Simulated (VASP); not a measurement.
# Be2CdS3 (I-4m2) in VASP: single point with PBE

Aim: the single point of Be2CdS3 with PBE.

Program: VASP 6.6.1. These are calculated values, not measurements. Logs are shortened: lines on timing, memory, paths and dates and some standing lists are left out, and cuts for length are marked.

### Step 1. The cell of the first run

It takes space group I-4m2 (No. 119, tetragonal). The conventional cell has a = 3.631 Å, b = 3.631 Å, c = 16.208 Å, α = 90.00°, β = 90.00°, γ = 90.00°. Within 2.8 Å of Be (site symmetry 2mm) lie 4 S at 2.14 to 2.16 Å. Within 3.3 Å of Cd (site symmetry -4m2) lie 4 S at 2.52 Å. S (site symmetry 2mm) has 2 Be at 2.14 Å and 2 Cd at 2.52 Å within 2.8 Å. Within 2.9 Å of S (site symmetry -4m2) lie 4 Be at 2.16 Å.

### Step 2. Single point, PBE

Input file INCAR:

```
SYSTEM = Be2CdS3
PREC = Accurate
ENCUT = 600
EDIFF = 1E-6
ISMEAR = 0
SIGMA = 0.15
LREAL = .False.
LASPH = .True.
NELM = 120
ALGO = Normal
ISIF = 2
LWAVE = .False.
LCHARG = .False.
GGA = PE
NBANDS = 26
GGA_COMPAT = .False.
```

Input file KPOINTS:

```
Automatic mesh
0
Gamma
  5 5 5
  0 0 0
```

Input file POSCAR:

```
Be2CdS3
1.0
   -1.8152570890      1.8152570890      8.1042370630
    1.8152570890     -1.8152570890      8.1042370630
    1.8152570890      1.8152570890     -8.1042370630
Be Cd S
2 1 3
Direct
    0.6779857384      0.6779857384      0.0000000000
    0.3220142616      0.3220142616      0.0000000000
    0.0000000000      0.0000000000      0.0000000000
    0.6077756477      0.1077756477      0.5000000000
    0.8922243523      0.3922243523      0.5000000000
    0.2500000000      0.7500000000      0.5000000000
```

Potentials or basis: VASP PAW PBE potentials, release 64 (Be, Cd, S).

Launch:

```bash
$ cat potpaw_PBE.64/Be/POTCAR potpaw_PBE.64/Cd/POTCAR potpaw_PBE.64/S/POTCAR > POTCAR
$ mpirun -np 1 vasp_std > vasp.out
```

OUTCAR:

```text
SYSTEM = Be2CdS3
   PREC = Accurate
   ENCUT = 600
   EDIFF = 1E-6
   ISMEAR = 0
   LREAL = .False.
   LASPH = .True.
   NELM = 120
   ISIF = 2
   GGA = PE

 ion  position               nearest neighbor table
   1  0.678  0.678  0.000-   4 2.14   4 2.14   6 2.16   6 2.16
   2  0.322  0.322  0.000-   5 2.14   5 2.14   6 2.16   6 2.16
   3  0.000  0.000  0.000-   4 2.52   5 2.52   4 2.52   5 2.52
   4  0.608  0.108  0.500-   1 2.14   1 2.14   3 2.52   3 2.52
   5  0.892  0.392  0.500-   2 2.14   2 2.14   3 2.52   3 2.52
   6  0.250  0.750  0.500-   1 2.16   2 2.16   2 2.16   1 2.16

  LATTYP: Found a body centered tetragonal cell.
 ALAT       =     3.6305141780
 C/A-ratio  =     4.4645120033

  Lattice vectors:

 A1 = (  -1.8152570890,   1.8152570890,   8.1042370630)
 A2 = (   1.8152570890,  -1.8152570890,   8.1042370630)
 A3 = (   1.8152570890,   1.8152570890,  -8.1042370630)

Analysis of symmetry for initial positions (statically):
=====================================================================
 Subroutine PRICEL returns:
 Original cell was already a primitive cell.

 Routine SETGRP: Setting up the symmetry group for a
 body centered tetragonal supercell.

 Subroutine GETGRP returns: Found  8 space group operations
 (whereof  8 operations were pure point group operations)
 out of a pool of 16 trial point group operations.

The static configuration has the point symmetry D_2d.

Analysis of symmetry for dynamics (positions and initial velocities):
=====================================================================
 Subroutine PRICEL returns:
 Original cell was already a primitive cell.

 Routine SETGRP: Setting up the symmetry group for a
 body centered tetragonal supercell.

 Subroutine GETGRP returns: Found  8 space group operations
 (whereof  8 operations were pure point group operations)
 out of a pool of 16 trial point group operations.

The dynamic configuration has the point symmetry D_2d.

 Subroutine INISYM returns: Found  8 space group operations
 (whereof  8 operations are pure point group operations),
 and found     1 'primitive' translations

----------------------------------------------------------------------------------------

                                     Primitive cell

  volume of cell :     106.8190

  direct lattice vectors                    reciprocal lattice vectors
    -1.815257089  1.815257089  8.104237063     0.000000000  0.275443078  0.061696122
     1.815257089 -1.815257089  8.104237063     0.275443078  0.000000000  0.061696122
     1.815257089  1.815257089 -8.104237063     0.275443078  0.275443078  0.000000000

  length of vectors
     8.501116102  8.501116102  8.501116102     0.282268136  0.282268136  0.389535337

  position of ions in fractional coordinates (direct lattice)
     0.677985738  0.677985738  0.000000000
     0.322014262  0.322014262  0.000000000
     0.000000000  0.000000000  0.000000000
     0.607775648  0.107775648  0.500000000
     0.892224352  0.392224352  0.500000000
     0.250000000  0.750000000  0.500000000

  ion indices of the primitive-cell ions
   primitive index   ion index
                 1           1
                 2           2
                 3           3
                 4           4
                 5           5
                 6           6

----------------------------------------------------------------------------------------

 KPOINTS: Automatic mesh

Automatic generation of k-mesh.
 Grid dimensions read from file:
 generate k-points for:    5    5    5

 Generating k-lattice:

  Cartesian coordinates                     Fractional coordinates (reciprocal lattice)
     0.000000000  0.055088616  0.012339224     0.200000000 -0.000000000  0.000000000
     0.055088616  0.000000000  0.012339224    -0.000000000  0.200000000  0.000000000
     0.055088616  0.055088616  0.000000000     0.000000000  0.000000000  0.200000000

  Length of vectors
     0.056453627  0.056453627  0.077907067

  Shift w.r.t. Gamma in fractional coordinates (k-lattice)
     0.000000000  0.000000000  0.000000000

 Subroutine IBZKPT returns following result:
 ===========================================

 Found     18 irreducible k-points:

 Following reciprocal coordinates:
            Coordinates               Weight
  0.000000  0.000000  0.000000      1.000000
  0.200000  0.000000 -0.000000      8.000000
  0.400000 -0.000000  0.000000      8.000000
  0.200000  0.200000 -0.000000      8.000000
  0.400000  0.200000 -0.000000     16.000000
 -0.400000  0.200000 -0.000000     16.000000
[... 10 lines left out ...]
 -0.400000  0.400000  0.400000      4.000000
 -0.400000 -0.400000  0.400000      2.000000
   k-points           NKPTS =     18   k-points in BZ     NKDIM =     18   number of bands    NBANDS=     26
   number of dos      NEDOS =    301   number of ions     NIONS =      6
   total plane-waves  NPLWV = 343000
   dimension x,y,z NGX =    70 NGY =   70 NGZ =   70
   dimension x,y,z NGXF=   140 NGYF=  140 NGZF=  140
   ions per type =               2   1   3
   NGX,Y,Z   is equivalent  to a cutoff of  13.69, 13.69, 13.69 a.u.
   NGXF,Y,Z  is equivalent  to a cutoff of  27.38, 27.38, 27.38 a.u.
 SYSTEM =  Be2CdS3
   PREC   = accura    normal or accurate (medium, high low for compatibility)
   ISTART =      0    job   : 0-new  1-cont  2-samecut
   ICHARG =      2    charge: 1-file 2-atom 10-const
   ISPIN  =      1    spin polarized calculation?
   LNONCOLLINEAR =      F non collinear calculations
   LSORBIT =      F    spin-orbit coupling
   LASPH  =      T    aspherical Exc in radial PAW
   ENCUT  =  600.0 eV  44.10 Ry    6.64 a.u.  16.98 16.98 16.98*2*pi/ulx,y,z
   NELM   =    120;   NELMIN=  2; NELMDL= -5     # of ELM steps
   EDIFF  = 0.1E-05   stopping-criterion for ELM
   LREAL  =      F    real-space projection
   EDIFFG = 0.1E-04   stopping-criterion for IOM
   NSW    =      0    number of steps for IOM
   IBRION =     -1    ionic relax: 0-MD 1-quasi-New 2-CG
   NFREE  =      0    steps in history (QN), initial steepest desc. (CG)
   ISIF   =      2    stress and relaxation
   ISYM   =      2    0-nonsym 1-usesym 2-fastsym
   POTIM  = 0.5000    time-step for ionic-motion
   TEBEG  =    0.0;   TEEND  =   0.0 temperature during run
   PSTRESS=    0.0 pullay stress
   NELECT =      34.0000    total number of electrons
   NUPDOWN=      -1.0000    fix difference up-down
   EMIN   =  10.00;   EMAX   =-10.00  energy-range for DOS
   EFERMI =   0.00;   METHOD = LEGACY
   ISMEAR =     0;   SIGMA  =   0.15  broadening in eV -4-tet -1-fermi 0-gaus
   EFERMI_NEDOS =   21; number of points for ismear=-14 and -15
   IALGO  =     38    algorithm
   IMIX   =      4    mixing-type and parameters
     AMIX     =   0.40;   BMIX     =  1.00
     AMIX_MAG =   1.60;   BMIX_MAG =  1.00
  volume/ion in A,a.u.               =      17.80       120.14
  Fermi-wavevector in a.u.,A,eV,Ry     =   1.117768  2.112275 16.999191  1.249405
  Thomas-Fermi vector in A             =   2.254394
   LORBIT       =      0    0 simple, 1 ext, 2 COOP (PROOUT), +10 PAW based schemes
   GGA     = PE    functional components
   LHFCALC =     F    Hartree Fock is set to
   AEXX    =    0.0000 exact exchange contribution
   IVDW    =     0    specifies the selected vdW correction
   LEPSILON=     F    determine dielectric tensor
   LRPA    =     F    only Hartree local field effects (RPA)
 non-spin polarized calculation
 Gauss-broadening in eV      SIGMA  =   0.15
  energy-cutoff  :      600.00
  volume of cell :      106.82
 maximum number of plane-waves:      3585
 NGX is ok and might be reduce to    70

 number of electron      34.0000001 magnetization

 Free energy of the ion-electron system (eV)
  ---------------------------------------------------
  ext. energy  EPLUGINS =         0.00000000
  ---------------------------------------------------
  free energy    TOTEN  =       -25.66096488 eV

  energy without entropy =      -25.66096488  energy(sigma->0) =      -25.66096488

 E-fermi :   3.7934     XC(G=0):  -9.5271

 val. band max:        3.1432894145   @ k =   0.0000   0.0000   0.0000
 cond. band min:       5.7400102425   @ k =   0.0000   0.0000   0.0000
 fundamental gap:      2.5967208280
 Fermi energy:         3.7933667503

 k-point     1 :       0.0000    0.0000    0.0000
  band No.  band energies     occupation
      1     -10.2413      2.00000
      2      -9.3550      2.00000
      3      -8.7866      2.00000
      4      -4.8647      2.00000
      5      -4.6804      2.00000
      6      -4.6804      2.00000
[... 18 lines left out ...]
     25       9.3791      0.00000
     26      11.6777      0.00000

 k-point     2 :       0.2000    0.0000   -0.0000
  band No.  band energies     occupation
      1      -9.9996      2.00000
      2      -9.2706      2.00000
      3      -8.7384      2.00000
      4      -4.8073      2.00000
      5      -4.6667      2.00000
      6      -4.6505      2.00000
[... 18 lines left out ...]
     25      10.1876      0.00000
     26      10.8368      0.00000

 k-point     3 :       0.4000   -0.0000    0.0000
  band No.  band energies     occupation
      1      -9.4095      2.00000
      2      -9.1065      2.00000
      3      -8.8603      2.00000
      4      -4.7849      2.00000
      5      -4.6439      2.00000
      6      -4.5153      2.00000
[... 398 lines left out ...]
 k-point    17 :      -0.4000    0.4000    0.4000
  band No.  band energies     occupation
      1      -9.9081      2.00000
      2      -9.4778      2.00000
      3      -8.6192      2.00000
      4      -4.8037      2.00000
      5      -4.6661      2.00000
      6      -4.6310      2.00000
[... 18 lines left out ...]
     25      10.1574      0.00000
     26      10.5422      0.00000

 k-point    18 :      -0.4000   -0.4000    0.4000
  band No.  band energies     occupation
      1     -10.1415      2.00000
      2      -9.6143      2.00000
      3      -8.6133      2.00000
      4      -4.8072      2.00000
      5      -4.6797      2.00000
      6      -4.6797      2.00000
[... 18 lines left out ...]
     25       9.6824      0.00000
     26      10.9659      0.00000

------------------------ aborting loop because EDIFF is reached ----------------------------------------

  FORCE on cell =-STRESS in cart. coord.  units (eV):
  Direction    XX          YY          ZZ          XY          YZ          ZX
  --------------------------------------------------------------------------------------
  -------------------------------------------------------------------------------------
  Total       -0.0272137     -0.0272137      0.2295704      0.0000000      0.0000000      0.0000000
  in kB       -0.4081789     -0.4081789      3.4433248      0.0000000      0.0000000      0.0000000
  external PRESSURE =       0.8756557 kB  Pullay stress =       0.0000000 kB

 VOLUME and BASIS-vectors are now :
 -----------------------------------------------------------------------------
  energy-cutoff  :      600.00
  volume of cell :      106.82
      direct lattice vectors                 reciprocal lattice vectors
    -1.815257089  1.815257089  8.104237063     0.000000000  0.275443078  0.061696122
     1.815257089 -1.815257089  8.104237063     0.275443078  0.000000000  0.061696122
     1.815257089  1.815257089 -8.104237063     0.275443078  0.275443078  0.000000000

 POSITION                                       TOTAL-FORCE (eV/Angst)
 -----------------------------------------------------------------------------------
      0.00000      0.00000     10.98911         0.000000     -0.000000     -0.055854
      0.00000      0.00000      5.21936         0.000000     -0.000000      0.055854
      0.00000      0.00000      0.00000        -0.000000      0.000000     -0.000000
     -0.00000      1.81526      1.74688        -0.000000      0.000000      0.057601
      0.00000      1.81526      6.35736        -0.000000      0.000000     -0.057601
      1.81526      0.00000      4.05212        -0.000000      0.000000     -0.000000
 -----------------------------------------------------------------------------------
    total drift:                               -0.000000      0.000000     -0.000000

  FREE ENERGIE OF THE ION-ELECTRON SYSTEM (eV)
  ---------------------------------------------------
  free  energy   TOTEN  =       -25.6609648849 eV

  energy  without entropy=      -25.6609648849  energy(sigma->0) =      -25.66096488
```

It took 10 min on 1 thread of Intel Xeon 8481C, shared host; peak memory 0.65 GiB.

Results:

| Item | Value |
| --- | --- |
| Free energy | -25.6610 eV |
| Pressure | 0.1 GPa |
| Largest force | 0.058 eV/Å |
| Band gap on the k mesh | 2.60 eV |

Forces on the atoms (eV/Å):
```
Be   0.000  0.000 -0.056
Be   0.000  0.000  0.056
Cd   0.000  0.000  0.000
S    0.000  0.000  0.058
S    0.000  0.000 -0.058
S    0.000  0.000  0.000
```

Levels at points of the mesh, in eV from the valence-band top:
```
           k point  band 13  band 14  band 15  band 16  band 17  band 18  band 19  band 20  band 21  band 22
(0.00, 0.00, 0.00)    -1.81    -1.81    -0.66     0.00     0.00     2.60     3.13     4.11     4.76     5.89
```
